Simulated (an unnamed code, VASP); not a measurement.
# Na2Hf in VASP and in the unnamed code

File INCAR:

```
ALGO = Normal ; EDIFF = 1E-6
EDIFFG = -0.04 ; ENCUT = 600
GGA = PE ; IBRION = 2
ISIF = 3 ; ISMEAR = 0
LASPH = True ; LCHARG = False
LREAL = False ; LWAVE = False
NELM = 80 ; NSW = 90
PREC = Accurate ; SIGMA = 0.1
```

KPOINTS

```
k-points
0
Gamma
  4 4 4
```

The input POSCAR:

```
Na2Hf
1.0
    0.0000000000      3.9477476885      3.9477476885
    3.9477476885      0.0000000000      3.9477476885
    3.9477476885      3.9477476885      0.0000000000
Na Hf
4 2
Direct
    0.6250000000      0.6250000000      0.6250000000
    0.1250000000      0.6250000000      0.6250000000
    0.6250000000      0.6250000000      0.1250000000
    0.6250000000      0.1250000000      0.6250000000
    0.0000000000      0.0000000000      0.0000000000
    0.2500000000      0.2500000000      0.2500000000
```

Input for the unnamed code:

```yaml
crystal:
  lattice:
    - [0.0, 3.9477476885, 3.9477476885]
    - [3.9477476885, 0.0, 3.9477476885]
    - [3.9477476885, 3.9477476885, 0.0]
  atoms:
    - { symbol: Na, position: [0.625, 0.625, 0.625] }
    - { symbol: Na, position: [0.125, 0.625, 0.625] }
    - { symbol: Na, position: [0.625, 0.625, 0.125] }
    - { symbol: Na, position: [0.625, 0.125, 0.625] }
    - { symbol: Hf, position: [0.0, 0.0, 0.0] }
    - { symbol: Hf, position: [0.25, 0.25, 0.25] }
basis:
  ecutwfc: 420
kpoints:
  mp_grid: { grid: [4, 4, 4] }
hamiltonian:
  xc: pbe
scf:
  occupations: { method: gaussian, width: 0.1 }
  lower_state_search: "off"
output:
  forces: true
  stress: true
  eigenvalues: true
relax:
  adjacent_minimum: "off"
  f_tol: 0.04
  max_steps: 70
  cell: { stress_tol: 0.4 }
```

Alike in both runs: task relaxation of cell and atoms; functional PBE; k mesh 4 × 4 × 4; occupations gaussian, width 0.1 eV; no spin polarisation.

|  | VASP | unnamed code |
| --- | --- | --- |
| version | VASP 6.6.1 | unnamed code |
| potentials or method | VASP PAW PBE potentials, release 64 (Na_pv, Hf_pv) | scalar-relativistic, plane waves, PAW |
| plane-wave cutoff (eV) | 600 | 420 |
| valence electrons in the cell | 48 | 88 |

The unnamed code gave:

| Property | Result |
| --- | --- |
| gap on the k mesh at the Fermi level, each at its own relaxed structure (eV) | none |
| relaxed volume (Å³/atom) | 25.24 |
| relaxed length of the cell vector where the two differ most in proportion (Å) | 5.983 |

Question: Estimate VASP's values.

Answer: gap on the k mesh at the Fermi level, each at its own relaxed structure (eV): none; relaxed volume (Å³/atom): 25.47; relaxed length of the cell vector where the two differ most in proportion (Å): 6.001.

A gap of «none» marks a metal or a gap that the smearing closes. VASP's potentials hold 48 valence electrons a cell and the unnamed code's 88, so a difference there can come from the potentials and not from the codes.

Neither program's run includes spin-orbit coupling. Noted on VASP's run: the volume moved by over 15 %.

How long it took:

- unnamed code: 18 s of wall time on 1 thread of an Intel Xeon Platinum 8488C (Sapphire Rapids), started by `dft run input.yaml --threads 1 --pin off --max-ram 2560MiB --backend cpu --events-out ev --progress --plain --runs-dir out`.

Each time is that of a single run on a host shared with other jobs, which can slow it. The unnamed code's time covers its whole relaxation, of 5 steps. The unnamed code was a development build. These times show the scale of the cost.
